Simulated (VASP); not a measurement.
Set up this calculation in VASP 6.6.1, as the native input.

| Property | Result |
| --- | --- |
| Task | single point |
| Functional | PBE |
| Dispersion | D3(BJ) |
| Potentials or basis | VASP PAW PBE potentials, release 64 (Ti_sv, Al) |
| Cutoff | 520 eV |
| k mesh | 9 × 9 × 8 |
| Occupations | gaussian, width 0.1 eV |
| Spin | no spin polarisation |
| Dipole correction | no |
| Further INCAR settings | ALGO = Fast; EDIFF = 1e-07; NBANDS = 49 |

The structure of Ti3Al lies in POSCAR:

```
Ti3Al
1.0
    5.6596585754      0.0000000000      0.0000000000
   -2.8298292877      4.9014081030      0.0000000000
    0.0000000000      0.0000000000      4.5869671911
Ti Al
6 2
Direct
    0.8301623643      0.6603247286      0.2500000000
    0.1698376357      0.8301623643      0.7500000000
    0.3396752714      0.1698376357      0.2500000000
    0.1698376357      0.3396752714      0.7500000000
    0.8301623643      0.1698376357      0.2500000000
    0.6603247286      0.8301623643      0.7500000000
    0.3333333333      0.6666666667      0.2500000000
    0.6666666667      0.3333333333      0.7500000000
```

The input as run:

INCAR

```
PREC = Accurate
ENCUT = 520
EDIFF = 1E-7
ISMEAR = 0
SIGMA = 0.1
LREAL = False
LASPH = True
NELM = 80
ALGO = Fast
ISIF = 2
LWAVE = False
LCHARG = False
GGA = PE
IVDW = 12
NBANDS = 49
```

KPOINTS

```
Automatic mesh
0
Gamma
  9 9 8
```

Potentials or basis: VASP PAW PBE potentials, release 64 (Ti_sv, Al).

Run with:

```console
$ cat potpaw_PBE.64/Ti_sv/POTCAR potpaw_PBE.64/Al/POTCAR > POTCAR
$ mpirun -np 1 vasp_std > vasp.out
```

It gave:

The pressure is -0.2 GPa. The largest force is 0.008 eV/Å, the band gap on the k mesh is zero (bands 39 and 40 overlap by 0.26 eV) and the dispersion energy per atom is -0.572 eV.

Wall time 31 min on 1 thread of Intel(R) Xeon(R) Platinum 8259CL CPU @ 2.50GHz (Skylake/Cascade Lake) (shared host), peak memory 0.43 GiB.
